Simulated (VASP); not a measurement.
# Hf7SiO15 (a cell with a defect) in VASP: a series of runs, part 2 of 2

VASP 6.6.1. The steps go on from the part before.

**4. Single point, PBE**

Contents of INCAR:

```
PREC = Accurate ; ENCUT = 520
EDIFF = 1E-6 ; ISMEAR = -1
SIGMA = 0.01 ; LREAL = F
LASPH = T ; NELM = 120
ALGO = Normal ; ISIF = 2
LWAVE = F ; LCHARG = T
GGA = PE ; LELF = T
LVHAR = T ; NBANDS = 99
GGA_COMPAT = F
```

Contents of KPOINTS:

```
Automatic mesh
0
Gamma
  1 1 1
```

Contents of POSCAR:

```
Hf7SiO15
1.0
    0.0000000000      5.0697034800      5.1017273300
    5.2943205200      0.0000000000      5.1017273300
    5.2943205200      5.0697034800      0.0000000000
Hf Si O
7 1 15
Direct
    0.2544117037      0.0076093558      0.0237138328
    0.2785929181      0.4801665666      0.9921543801
    0.7939008425      0.9652384489      0.5011068490
    0.2078661858      0.0441943256      0.4991161878
    0.7336094797      0.5194071138      0.0011476939
    0.2467090291      0.4942849041      0.4640516721
    0.7629914881      1.0073663566      0.9760845811
    0.6549910502      0.5097836654      0.5261768472
    0.0400825674      0.3145206646      0.0603984572
    0.6928842318      0.6207718236      0.2497121191
    0.4084958564      0.4351019530      0.6769017456
    0.9074791040      0.9424721752      0.1859751822
    0.1418549733      0.3797752174      0.3352725372
    0.6131852734      0.8897537322      0.8501450830
    0.3539037908      0.6517064013      0.1055828457
    0.8424476490      0.1858342760      0.5915070248
    0.1495557024      0.8575784833      0.4008587373
    0.6411520340      0.3451515597      0.9257388170
    0.4168117933      0.0789996910      0.1502981000
    0.9253215167      0.5941034738      0.6704144138
    0.2030484113      0.1307851885      0.7273247394
    0.0761442783      0.7870133770      0.8382482534
    0.5640025833      0.2510529324      0.3760007164
```

Potentials or basis: VASP PAW PBE potentials, release 64 (Hf_pv, Si, O).

On the command line:

```bash
$ cat potpaw_PBE.64/Hf_pv/POTCAR potpaw_PBE.64/Si/POTCAR potpaw_PBE.64/O/POTCAR > POTCAR
$ mpirun -np 1 vasp_gam > vasp.out
```

OUTCAR:

```text
PREC = Accurate
   ENCUT = 520
   EDIFF = 1E-6
   ISMEAR = -1
   LREAL = F
   LASPH = T
   NELM = 120
   ISIF = 2
   GGA = PE

 ion  position               nearest neighbor table
   1  0.254  0.008  0.024-  21 2.02   9 2.08  15 2.16  19 2.16  14 2.18  17 2.25  12 2.36   2 3.45
                             3 3.45   6 3.47   4 3.48   7 3.50   5 3.56   7 3.72   5 3.78   6 3.79
   2  0.279  0.480  0.992-  22 2.05  13 2.05  11 2.17  18 2.18  15 2.19   9 2.29  19 2.39   8 3.14
                             6 3.41   4 3.42   1 3.45   5 3.46   7 3.51   5 3.76   7 3.82   4 3.83
[... 342 lines left out ...]
  in kB      -60.6926560    -55.1919501    -10.7046544     26.5902412     30.7660228      0.2298327
  external PRESSURE =     -42.1964202 kB  Pullay stress =       0.0000000 kB

 VOLUME and BASIS-vectors are now :
 -----------------------------------------------------------------------------
  energy-cutoff  :      520.00
  volume of cell :      273.87
      direct lattice vectors                 reciprocal lattice vectors
     0.000000000  5.069703480  5.101727330    -0.094440825  0.098625097  0.098006022
     5.294320520  0.000000000  5.101727330     0.094440825 -0.098625097  0.098006022
     5.294320520  5.069703480  0.000000000     0.094440825  0.098625097 -0.098006022

 POSITION                                       TOTAL-FORCE (eV/Angst)
 -----------------------------------------------------------------------------------
      0.16584      1.41001      1.33676         0.038775      0.027016      0.003989
      7.79494      6.44231      3.87098         0.009038      0.041142     -0.021294
      7.76330      6.56531      8.97465        -0.026741      0.036885      0.057186
      2.87646      3.58419      1.28594         0.104429     -0.145653      0.000708
      2.75598      3.72500      6.39255        -0.006861     -0.037897      0.030836
      5.07374      3.60335      3.78035        -0.049142     -0.040274     -0.019224
[... 15 lines left out ...]
      8.60466      4.63570      4.40360         0.028715      0.036783      0.010161
      3.31982      4.76554      4.15819         0.031112      0.048884     -0.017034
 -----------------------------------------------------------------------------------
    total drift:                               -0.000137     -0.000227     -0.000151

  FREE ENERGIE OF THE ION-ELECTRON SYSTEM (eV)
  ---------------------------------------------------
  free  energy   TOTEN  =      -223.0824448362 eV

  energy  without entropy=     -223.0824448362  energy(sigma->0) =     -223.08244484
```

Run time: 43 s. Hardware: 1 thread of Intel Xeon 6975P-C (Granite Rapids), shared host; peak memory 0.39 GiB.

Results:

```yaml
Free_energy: -223.0824 eV
Pressure: -4.2 GPa
Largest_force: 0.202 eV/Å
```

Forces on the atoms (eV/Å):
```
Hf   0.039  0.027  0.004
Hf   0.009  0.041 -0.021
Hf  -0.027  0.037  0.057
Hf   0.104 -0.146  0.001
Hf  -0.007 -0.038  0.031
Hf  -0.049 -0.040 -0.019
Hf   0.044 -0.016  0.029
Si   0.030  0.065  0.007
O   -0.051 -0.032  0.000
O   -0.144 -0.135  0.041
O    0.081 -0.069 -0.093
O    0.044 -0.049 -0.003
O   -0.078  0.101  0.072
O   -0.019  0.006 -0.004
O    0.013  0.041 -0.013
O   -0.086  0.102 -0.058
O    0.036 -0.044  0.001
O    0.041  0.031 -0.045
O   -0.030 -0.028 -0.002
O    0.033  0.029  0.038
O   -0.043  0.030 -0.015
O    0.029  0.037  0.010
O    0.031  0.049 -0.017
```

Levels at points of the mesh, in eV from the Fermi level:
```csv
k point,band 78,band 79,band 80,band 81,band 82,band 83,band 84,band 85,band 86,band 87
"(0.00, 0.00, 0.00)",-2.26,-2.11,-1.97,-1.78,-0.28,2.12,2.36,2.96,3.08,3.17
```

Caveat: the k points lie up to 1.06 Å⁻¹ apart; spin-orbit coupling is left out, which moves the levels of the heavy elements.

**5. Single point, PBE**

Contents of INCAR:

```
SYSTEM = Hf7SiO15
  PREC = Accurate
  ENCUT = 520
  EDIFF = 1E-6
  ISMEAR = -1
  SIGMA = 0.01
  LREAL = .FALSE.
  LASPH = .TRUE.
  NELM = 120
  ALGO = Normal
  ISIF = 2
  LWAVE = .FALSE.
  LCHARG = .TRUE.
  GGA = PE
  LELF = .TRUE.
  LVHAR = .TRUE.
  NBANDS = 99
  NELECT = 162.0
  GGA_COMPAT = .FALSE.
```

Contents of KPOINTS:

```
Automatic mesh
0
G
  1 1 1
  0 0 0
```

Contents of POSCAR:

```
Hf7SiO15
1.0
    0.0000000000      5.0697034800      5.1017273300
    5.2943205200      0.0000000000      5.1017273300
    5.2943205200      5.0697034800      0.0000000000
Hf Si O
7 1 15
Direct
    0.2265869182      0.0084092936      0.0287273497
    0.2382456578      0.4960831544      0.9953173522
    0.7491192863      0.9686418222      0.4851535978
    0.2214868905      0.0230293126      0.4988359379
    0.7207595952      0.5111377987      0.0016005182
    0.2550512225      0.4844844698      0.4765103988
    0.7472804427      1.0278133818      0.9445487571
    0.6755901604      0.4944042194      0.6243768256
    0.0285230165      0.3573767086      0.0393940984
    0.5662112013      0.7869646549      0.5127549878
    0.4191101409      0.4761586286      0.6591393065
    0.8921878816      0.9967152527      0.1461106511
    0.1871100253      0.3512773311      0.3292945161
    0.6715985306      0.8507394392      0.8514292706
    0.3502143379      0.6646116813      0.1250962107
    0.8381279180      0.2274882464      0.6095807219
    0.0898577620      0.8652878609      0.4324203948
    0.5920188236      0.3811573329      0.9170747060
    0.4101812191      0.0530313859      0.1429919673
    0.8885610158      0.5420194020      0.6452678284
    0.2783411321      0.1286929592      0.6958161513
    0.0740795198      0.8133302278      0.8440851251
    0.6026526105      0.3019246459      0.3390394366
```

On the command line:

```bash
$ cat potpaw_PBE.64/Hf_pv/POTCAR potpaw_PBE.64/Si/POTCAR potpaw_PBE.64/O/POTCAR > POTCAR
$ mpirun -np 1 vasp_gam > vasp.out
```

It took 47 s on 1 thread of Intel Xeon 6975P-C (Granite Rapids), shared host; peak memory 0.41 GiB.

The run converged. Its results:

```
Free energy   : -234.9790 eV
Largest force : 0.181 eV/Å
```

Forces in eV/Å, atoms in the order of the input:
```
Hf   0.022  0.025 -0.046
Hf  -0.040  0.051 -0.011
Hf  -0.068 -0.016  0.055
Hf   0.059 -0.047  0.027
Hf  -0.039 -0.048 -0.082
Hf  -0.155 -0.014 -0.014
Hf  -0.016 -0.041  0.058
Si  -0.011  0.000  0.001
O   -0.003 -0.039  0.048
O    0.120 -0.067  0.091
O    0.040 -0.100 -0.110
O    0.020 -0.005  0.010
O   -0.042  0.049  0.025
O   -0.031  0.043  0.022
O    0.053  0.037  0.020
O   -0.056  0.146 -0.091
O    0.026 -0.045  0.015
O    0.091  0.058 -0.049
O   -0.040 -0.038 -0.015
O    0.058  0.078  0.086
O    0.037 -0.011 -0.019
O   -0.004  0.002 -0.005
O   -0.022 -0.017 -0.017
```

Levels at points of the mesh, in eV from the Fermi level:
```tsv
k point	band 77	band 78	band 79	band 80	band 81	band 82	band 83	band 84	band 85	band 86
(0.00, 0.00, 0.00)	-0.84	-0.72	-0.66	-0.34	-0.28	3.35	4.11	4.32	4.51	4.82
```

Caveat: the k points lie up to 1.06 Å⁻¹ apart; the cell carries a net charge on a neutralising background, which shifts energy and pressure; the cell is charged against a uniform background, so pressure and absolute levels hang on convention; spin-orbit coupling is left out, which moves the levels of the heavy elements.

**6. Summary**

```tsv
cell	pressure (GPa)	largest force (eV/Å)
as given, atomic positions A	-1.1	0.17
as given, atomic positions B	-4.3	1.06
as given, atomic positions C	-4.2	0.20
```

Alike in all rows: task single point; level PBE; potentials or basis VASP PAW PBE potentials, release 64 (Hf_pv, Si, O); no spin polarisation; k mesh 1 × 1 × 1; cutoff (eV) 520; smearing fermi-dirac 0.01 eV.

Caveats: all runs use coarse meshes; spin-orbit coupling is left out, which moves the levels of the heavy elements.

Total energies depend on the potentials used, so only differences within one code and one set of settings carry meaning.
